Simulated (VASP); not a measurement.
# Al4N (R-3m) in VASP: notebook

Runs on Al4N. Level: PBE. Tasks: relaxation of cell and atoms, single point.

Everything below comes from runs of VASP 6.6.1. Logs are shortened: lines on timing, memory, paths and dates and some standing lists are left out, and cuts for length are marked.

## Step 1: The cell of the first run

The structure is trigonal, space group R-3m (No. 166). The conventional cell has a = 6.604 Å, b = 6.604 Å, c = 12.991 Å, α = 90.00°, β = 90.00°, γ = 120.00°. Within 3.8 Å of Al (site symmetry -3m) lie 12 Al at 2.88 to 3.30 Å and 2 N at 3.19 Å. Al (site symmetry 2/m) has 2 N at 2.16 Å and 6 Al at 2.88 Å within 2.9 Å. Within 2.9 Å of Al (site symmetry 2/m) lie 2 N at 2.22 Å and 6 Al at 2.88 Å. Al (site symmetry -3m) has 12 Al at 2.88 to 3.30 Å and 8 N at 3.31 to 3.95 Å within 4.0 Å. Within 2.9 Å of N (site symmetry 3m) lie 6 Al at 2.16 to 2.22 Å.

The cell was generated, and may not be a known phase.

## Step 2: Relaxation of cell and atoms, PBE

Input file INCAR:

```
PREC     = Accurate       # precision mode
ENCUT    = 600            # plane-wave cutoff, eV
EDIFF    = 1E-7           # SCF threshold, eV
ISMEAR   = 0              # smearing method
SIGMA    = 0.2            # smearing width, eV
LREAL    = F              # projectors in reciprocal space
LASPH    = T              # aspherical terms in the spheres
NELM     = 120            # most SCF steps
ALGO     = Normal         # electronic algorithm
ISIF     = 3              # what is computed and relaxed
LWAVE    = F              # write WAVECAR
LCHARG   = F              # write CHGCAR
GGA      = PE             # functional
IBRION   = 2              # ionic algorithm
NSW      = 36             # ionic steps
EDIFFG   = -0.08          # ionic threshold
GGA_COMPAT= F            
NELMIN   = 4
```

Input file KPOINTS:

```
Automatic mesh
0
Gamma
  3 3 3
```

Input file POSCAR:

```
Al4N
1.0
    3.3018468000      1.9063221400      4.3304027700
   -3.3018468000      1.9063221400      4.3304027700
    0.0000000000     -3.8126442800      4.3304027700
Al N
8 2
Direct
    0.0000000000      0.0000000000      0.0000000000
    0.0000000000      0.0000000000      0.5000000000
    0.5000000000      0.0000000000      0.0000000000
    0.0000000000      0.5000000000      0.0000000000
    0.5000000000      0.5000000000      0.0000000000
    0.0000000000      0.5000000000      0.5000000000
    0.5000000000      0.0000000000      0.5000000000
    0.5000000000      0.5000000000      0.5000000000
    0.2454563600      0.2454563600      0.2454563600
    0.7545436400      0.7545436400      0.7545436400
```

Potentials or basis: VASP PAW PBE potentials, release 64 (Al, N).

Started as:

```
$ cat potpaw_PBE.64/Al/POTCAR potpaw_PBE.64/N/POTCAR > POTCAR
$ mpirun -np 1 vasp_std > vasp.out
```

OUTCAR:

```text
PREC = Accurate
   ENCUT = 600
   EDIFF = 1E-7
   ISMEAR = 0
   LREAL = F
   LASPH = T
   NELM = 120
   ISIF = 3
   GGA = PE
   IBRION = 2
   NSW = 36
   EDIFFG = -0.08
   NELMIN = 4

 ion  position               nearest neighbor table
   1  0.000  0.000  0.000-   3 2.88   4 2.88   4 2.88   3 2.88   2 2.88   2 2.88   5 3.30   5 3.30
                             6 3.30   6 3.30   7 3.30   7 3.30
   2  0.000  0.000  0.500-   9 2.16  10 2.16   6 2.88   7 2.88   6 2.88   7 2.88   1 2.88   1 2.88
                             8 3.30   8 3.30   4 3.30   3 3.30   4 3.30   3 3.30
   3  0.500  0.000  0.000-   9 2.16  10 2.16   1 2.88   5 2.88   5 2.88   1 2.88   7 2.88   7 2.88
                             4 3.30   4 3.30   8 3.30   2 3.30   2 3.30   8 3.30
   4  0.000  0.500  0.000-   9 2.16  10 2.16   1 2.88   5 2.88   1 2.88   5 2.88   6 2.88   6 2.88
                             3 3.30   3 3.30   8 3.30   2 3.30   2 3.30   8 3.30
   5  0.500  0.500  0.000-   9 2.22  10 2.22   3 2.88   4 2.88   3 2.88   4 2.88   8 2.88   8 2.88
                             1 3.30   1 3.30   7 3.30   7 3.30   6 3.30   6 3.30
   6  0.000  0.500  0.500-   9 2.22  10 2.22   2 2.88   8 2.88   2 2.88   8 2.88   4 2.88   4 2.88
                             7 3.30   7 3.30   5 3.30   5 3.30   1 3.30   1 3.30
   7  0.500  0.000  0.500-   9 2.22  10 2.22   2 2.88   8 2.88   8 2.88   2 2.88   3 2.88   3 2.88
                             6 3.30   6 3.30   5 3.30   1 3.30   5 3.30   1 3.30
   8  0.500  0.500  0.500-   6 2.88   7 2.88   7 2.88   6 2.88   5 2.88   5 2.88   2 3.30   2 3.30
                             3 3.30   4 3.30   4 3.30   3 3.30
   9  0.245  0.245  0.245-   3 2.16   4 2.16   2 2.16   6 2.22   7 2.22   5 2.22
  10  0.755  0.755  0.755-   3 2.16   4 2.16   2 2.16   6 2.22   7 2.22   5 2.22

  LATTYP: Found a trigonal (rhomboedric) cell.
 ALAT       =     5.7696312311
 COS(alpha) =     0.3449903148

  Lattice vectors:

 A1 = (   3.3018468000,   1.9063221400,   4.3304027700)
 A2 = (  -3.3018468000,   1.9063221400,   4.3304027700)
 A3 = (   0.0000000000,  -3.8126442800,   4.3304027700)

Analysis of symmetry for initial positions (statically):
=====================================================================
 Subroutine PRICEL returns:
 Original cell was already a primitive cell.

 Routine SETGRP: Setting up the symmetry group for a
 trigonal (rhombohedral) supercell.

 Subroutine GETGRP returns: Found 12 space group operations
 (whereof 12 operations were pure point group operations)
 out of a pool of 12 trial point group operations.

The static configuration has the point symmetry D_3d.

Analysis of symmetry for dynamics (positions and initial velocities):
=====================================================================
 Subroutine PRICEL returns:
 Original cell was already a primitive cell.

 Routine SETGRP: Setting up the symmetry group for a
 trigonal (rhombohedral) supercell.

 Subroutine GETGRP returns: Found 12 space group operations
 (whereof 12 operations were pure point group operations)
 out of a pool of 12 trial point group operations.

The dynamic configuration has the point symmetry D_3d.

 Subroutine INISYM returns: Found 12 space group operations
 (whereof 12 operations are pure point group operations),
 and found     1 'primitive' translations

----------------------------------------------------------------------------------------

                                     Primitive cell

  volume of cell :     163.5433

  direct lattice vectors                    reciprocal lattice vectors
     3.301846800  1.906322140  4.330402770     0.151430406  0.087428385  0.076975134
    -3.301846800  1.906322140  4.330402770    -0.151430406  0.087428385  0.076975134
     0.000000000 -3.812644280  4.330402770     0.000000000 -0.174856771  0.076975134

  length of vectors
     5.769631231  5.769631231  5.769631232     0.191049893  0.191049893  0.191049893

  position of ions in fractional coordinates (direct lattice)
     0.000000000  0.000000000  0.000000000
     1.000000000  1.000000000  0.500000000
     0.500000000  0.000000000  1.000000000
     0.000000000  0.500000000  1.000000000
     0.500000000  0.500000000  1.000000000
     0.000000000  0.500000000  0.500000000
     0.500000000  0.000000000  0.500000000
     0.500000000  0.500000000  0.500000000
     0.245456360  0.245456360  0.245456360
     0.754543640  0.754543640  0.754543640

  ion indices of the primitive-cell ions
   primitive index   ion index
                 1           1
                 2           2
                 3           3
                 4           4
                 5           5
                 6           6
                 7           7
                 8           8
                 9           9
                10          10

----------------------------------------------------------------------------------------

 KPOINTS: Automatic mesh

Automatic generation of k-mesh.
 Grid dimensions read from file:
 generate k-points for:    3    3    3

 Generating k-lattice:

  Cartesian coordinates                     Fractional coordinates (reciprocal lattice)
     0.050476802  0.029142795  0.025658378     0.333333333 -0.000000000 -0.000000000
    -0.050476802  0.029142795  0.025658378    -0.000000000  0.333333333 -0.000000000
     0.000000000 -0.058285590  0.025658378    -0.000000000 -0.000000000  0.333333333

  Length of vectors
     0.063683298  0.063683298  0.063683298

  Shift w.r.t. Gamma in fractional coordinates (k-lattice)
     0.000000000  0.000000000  0.000000000

 Subroutine IBZKPT returns following result:
 ===========================================

 Found      6 irreducible k-points:

 Following reciprocal coordinates:
            Coordinates               Weight
  0.000000  0.000000  0.000000      1.000000
  0.333333 -0.000000  0.000000      6.000000
  0.333333  0.333333  0.000000      6.000000
 -0.333333  0.333333  0.000000      6.000000
  0.333333  0.333333  0.333333      2.000000
 -0.333333  0.333333  0.333333      6.000000
   k-points           NKPTS =      6   k-points in BZ     NKDIM =      6   number of bands    NBANDS=     23
   number of dos      NEDOS =    301   number of ions     NIONS =     10
   total plane-waves  NPLWV = 110592
   dimension x,y,z NGX =    48 NGY =   48 NGZ =   48
   dimension x,y,z NGXF=    96 NGYF=   96 NGZF=   96
   ions per type =               8   2
   NGX,Y,Z   is equivalent  to a cutoff of  13.83, 13.83, 13.83 a.u.
   NGXF,Y,Z  is equivalent  to a cutoff of  27.66, 27.66, 27.66 a.u.
 SYSTEM =  unknown system
   PREC   = accura    normal or accurate (medium, high low for compatibility)
   ISTART =      0    job   : 0-new  1-cont  2-samecut
   ICHARG =      2    charge: 1-file 2-atom 10-const
   ISPIN  =      1    spin polarized calculation?
   LNONCOLLINEAR =      F non collinear calculations
   LSORBIT =      F    spin-orbit coupling
   LASPH  =      T    aspherical Exc in radial PAW
   ENCUT  =  600.0 eV  44.10 Ry    6.64 a.u.  11.52 11.52 11.52*2*pi/ulx,y,z
   NELM   =    120;   NELMIN=  4; NELMDL= -5     # of ELM steps
   EDIFF  = 0.1E-06   stopping-criterion for ELM
   LREAL  =      F    real-space projection
   EDIFFG = -.8E-01   stopping-criterion for IOM
   NSW    =     36    number of steps for IOM
   IBRION =      2    ionic relax: 0-MD 1-quasi-New 2-CG
   NFREE  =      1    steps in history (QN), initial steepest desc. (CG)
   ISIF   =      3    stress and relaxation
   ISYM   =      2    0-nonsym 1-usesym 2-fastsym
   POTIM  = 0.5000    time-step for ionic-motion
   TEBEG  =    0.0;   TEEND  =   0.0 temperature during run
   PSTRESS=    0.0 pullay stress
   NELECT =      34.0000    total number of electrons
   NUPDOWN=      -1.0000    fix difference up-down
   EMIN   =  10.00;   EMAX   =-10.00  energy-range for DOS
   EFERMI =   0.00;   METHOD = LEGACY
   ISMEAR =     0;   SIGMA  =   0.20  broadening in eV -4-tet -1-fermi 0-gaus
   EFERMI_NEDOS =   21; number of points for ismear=-14 and -15
   IALGO  =     38    algorithm
   IMIX   =      4    mixing-type and parameters
     AMIX     =   0.40;   BMIX     =  1.00
     AMIX_MAG =   1.60;   BMIX_MAG =  1.00
  volume/ion in A,a.u.               =      16.35       110.36
  Fermi-wavevector in a.u.,A,eV,Ry     =   0.969818  1.832690 12.796917  0.940547
  Thomas-Fermi vector in A             =   2.099902
   LORBIT       =      0    0 simple, 1 ext, 2 COOP (PROOUT), +10 PAW based schemes
   GGA     = PE    functional components
   LHFCALC =     F    Hartree Fock is set to
   AEXX    =    0.0000 exact exchange contribution
   IVDW    =     0    specifies the selected vdW correction
   LEPSILON=     F    determine dielectric tensor
   LRPA    =     F    only Hartree local field effects (RPA)
 conjugate gradient relaxation of ions
 non-spin polarized calculation
 Gauss-broadening in eV      SIGMA  =   0.20
  energy-cutoff  :      600.00
  volume of cell :      163.54
 maximum number of plane-waves:      5481
 NGX is ok and might be reduce to    48

--------------------------------------- Ionic step        1  -------------------------------------------

 number of electron      33.9999999 magnetization

 Free energy of the ion-electron system (eV)
  ---------------------------------------------------
  ext. energy  EPLUGINS =         0.00000000
  ---------------------------------------------------
  free energy    TOTEN  =       -44.86369219 eV

  energy without entropy =      -44.75305097  energy(sigma->0) =      -44.80837158

 E-fermi :   6.6201     XC(G=0):  -9.9203

 val. band max:        6.5466557879   @ k =   0.3333   0.3333   0.0000
 cond. band min:       6.7591738167   @ k =   0.3333  -0.0000   0.0000
 fundamental gap:      0.2125180288
 Fermi energy:         6.6200510415

 k-point     1 :       0.0000    0.0000    0.0000
  band No.  band energies     occupation
      1      -8.8727      2.00000
      2      -8.3871      2.00000
      3      -1.0676      2.00000
      4      -0.4681      2.00000
      5      -0.4681      2.00000
      6       0.5051      2.00000
[... 494 lines left out ...]
  energy  without entropy=      -46.0575085197  energy(sigma->0) =      -46.09241331

--------------------------------------- Ionic step        9  -------------------------------------------

 number of electron      34.0000001 magnetization

 Free energy of the ion-electron system (eV)
  ---------------------------------------------------
  ext. energy  EPLUGINS =         0.00000000
  ---------------------------------------------------
  free energy    TOTEN  =       -46.13169471 eV

  energy without entropy =      -46.06181843  energy(sigma->0) =      -46.09675657

 E-fermi :   8.4967     XC(G=0): -10.5463

 val. band max:        8.3128728339   @ k =  -0.3333   0.3333   0.0000
 cond. band min:       8.5096330691   @ k =   0.0000   0.0000   0.0000
 fundamental gap:      0.1967602352
 Fermi energy:         8.4966871906

 k-point     1 :       0.0000    0.0000    0.0000
  band No.  band energies     occupation
      1      -8.5298      2.00000
      2      -7.8666      2.00000
      3       0.0854      2.00000
      4       0.5064      2.00000
      5       0.5064      2.00000
      6       1.0459      2.00000
[... 182 lines left out ...]
  FREE ENERGIE OF THE ION-ELECTRON SYSTEM (eV)
  ---------------------------------------------------
  free  energy   TOTEN  =       -46.1316947096 eV

  energy  without entropy=      -46.0618184313  energy(sigma->0) =      -46.09675657

 reached required accuracy - stopping structural energy minimisation
```

Run time: 4.3 min. Hardware: 1 thread of Intel Xeon 8481C, shared host; peak memory 0.33 GiB.

What came out:

```yaml
Free_energy: -46.1317 eV
Relaxed_volume: 13.89 Å³/atom
Relaxed_cell: a = 5.665 Å, b = 5.665 Å, c = 5.665 Å, α = 63.63°, β = 63.63°, γ = 63.63°
Space_group_after_relaxing_to_0.1_Å: R-3m (No. 166)
Energy_gained_by_relaxing: 126.8 meV/atom
Ionic_steps: 9
Pressure_after_relaxing: 0.1 GPa
Largest_force_after_relaxing: 0.025 eV/Å
Band_gap_on_the_k_mesh: zero (bands 17 and 18 overlap by 1.25 eV)
```

Forces on the atoms (eV/Å):
```
Al   0.000  0.000  0.000
Al   0.000  0.000  0.000
Al   0.000  0.000  0.000
Al   0.000  0.000  0.000
Al   0.000  0.000  0.000
Al   0.000  0.000  0.000
Al   0.000  0.000  0.000
Al   0.000  0.000  0.000
N    0.000  0.000  0.025
N    0.000  0.000 -0.025
```

Step by step:
| step | energy change (eV) | largest force (eV/Å) | pressure (GPa) | volume (Å³) |
| --- | --- | --- | --- | --- |
| 1 | 0.0000 | 0.0882 | -8.81 | 163.54 |
| 2 | -0.8713 | 0.1595 | -0.49 | 143.10 |
| 3 | -0.9122 | 0.2485 | 2.34 | 138.63 |
| 4 | -1.2127 | 0.2882 | 2.80 | 135.99 |
| 5 | -1.2198 | 0.2792 | 3.08 | 135.43 |
| 6 | -1.2534 | 0.1427 | -1.40 | 141.11 |
| 7 | -1.2604 | 0.1779 | -0.16 | 139.39 |
| 8 | -1.2636 | 0.1404 | -0.11 | 139.26 |
| 9 | -1.2680 | 0.0252 | 0.09 | 138.87 |

Final structure:
```
Al N
1.0
     2.98656    1.72429    4.49448
    -2.98656    1.72429    4.49448
     0.00000   -3.44858    4.49448
Al N
8 2
Direct
  0.00000 0.00000 0.00000
  0.00000 0.00000 0.50000
  0.50000 0.00000 0.00000
  0.00000 0.50000 0.00000
  0.50000 0.50000 0.00000
  0.00000 0.50000 0.50000
  0.50000 0.00000 0.50000
  0.50000 0.50000 0.50000
  0.24956 0.24956 0.24956
  0.75044 0.75044 0.75044
```

Caveat: the k points lie up to 0.43 Å⁻¹ apart in the final cell, too coarse for converged energies and pressures of a metal; the volume moved by over 15 % at a fixed basis, so the end points are rough.

## Step 3: Single point, PBE

This run uses another cell than the first one, of 13.96 Å³/atom.

Input file INCAR:

```
PREC = Accurate
ENCUT = 600
EDIFF = 1E-6
ISMEAR = 0
SIGMA = 0.2
LREAL = False
LASPH = True
NELM = 120
ALGO = Normal
ISIF = 2
LWAVE = False
LCHARG = False
GGA = PE
NBANDS = 28
GGA_COMPAT = False
```

Input file KPOINTS:

```
regular mesh
0
Gamma
  3 3 3
```

Input file POSCAR:

```
Al4N
1.0
    2.9954023883      1.7293963752      4.4925297445
   -2.9954023883      1.7293963752      4.4925297445
    0.0000000000     -3.4587927505      4.4925297445
Al N
8 2
Direct
    0.0000000000      0.0000000000      0.0000000000
    0.0000000000      0.0000000000      0.5000000000
    0.5000000000      0.0000000000      0.0000000000
    0.0000000000      0.5000000000      0.0000000000
    0.5000000000      0.5000000000      0.0000000000
    0.0000000000      0.5000000000      0.5000000000
    0.5000000000      0.0000000000      0.5000000000
    0.5000000000      0.5000000000      0.5000000000
    0.2487710134      0.2487710134      0.2487710134
    0.7512289866      0.7512289866      0.7512289866
```

Potentials or basis: VASP PAW PBE potentials, release 64 (Al, N).

Started as:

```
$ cat potpaw_PBE.64/Al/POTCAR potpaw_PBE.64/N/POTCAR > POTCAR
$ mpirun -np 1 vasp_std > vasp.out
```

Wall time 2.1 min (1 thread of Intel Xeon 8481C, shared host); peak memory 0.31 GiB.

The run converged. Its results:

```
Free energy            : -46.1199 eV
Pressure               : -0.4 GPa
Largest force          : 0.068 eV/Å
Band gap on the k mesh : zero (bands 17 and 18 overlap by 1.21 eV)
```

Forces in eV/Å, atoms in the order of the input:
```
Al   0.000  0.000  0.000
Al   0.000  0.000  0.000
Al   0.000  0.000  0.000
Al   0.000  0.000  0.000
Al   0.000  0.000  0.000
Al   0.000  0.000  0.000
Al   0.000  0.000  0.000
Al   0.000  0.000  0.000
N    0.000  0.000  0.068
N    0.000  0.000 -0.068
```

Levels at points of the mesh, in eV from the Fermi level:
```
           k point  band 14  band 15  band 16  band 17  band 18  band 19
(0.00, 0.00, 0.00)    -1.96    -1.96     0.01     0.01     0.54     0.93
```

Caveat: the k points lie up to 0.43 Å⁻¹ apart, too coarse for converged energies and pressures of a metal.

The gap in the log of VASP goes by the Fermi energy; the results here count the filled bands.